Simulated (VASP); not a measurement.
KBr:

```
CELL_PARAMETERS angstrom
0.00000 3.68830 3.68830
3.68830 0.00000 3.68830
3.68830 3.68830 0.00000
ATOMIC_POSITIONS crystal
K 0.00000 0.00000 0.00000
Br 0.25000 0.25000 0.25000
```

Base run:

| Item | Value |
| --- | --- |
| Program | VASP 6.6.1 |
| Functional | r2SCAN |
| Potentials or basis | VASP PAW PBE potentials, release 64 (K_sv, Br) |
| Cutoff | 520 eV |
| k mesh | 6 × 6 × 6 |
| Occupations | gaussian, width 0.01 eV |
| Spin | no spin polarisation |

Its results: band gap on the k mesh 4.84 eV (least direct gap 4.86 eV).

Question: The run is repeated on the same cell with these changes: functional from r2SCAN to PBE; further incar settings from ALGO = Normal; EDIFF = 1e-07; NBANDS = 15 to ALGO = Normal; EDIFF = 1e-08. What comes out?

Answer: Band gap on the k mesh 4.28 eV (least direct gap 4.30 eV).

Caveats: the structure was generated, so it needn't be the stable form of KBr.

A k mesh can miss the band edges.

Timing: of two timed runs behind this (inputs of 2 atoms), the shorter took 2.3 min of wall time and the longer 11 min, on one MPI rank of Intel Xeon 6975P-C (Granite Rapids). Of these: r2SCAN single point, 2.3 min. The hosts were shared with other jobs, which can slow a run.
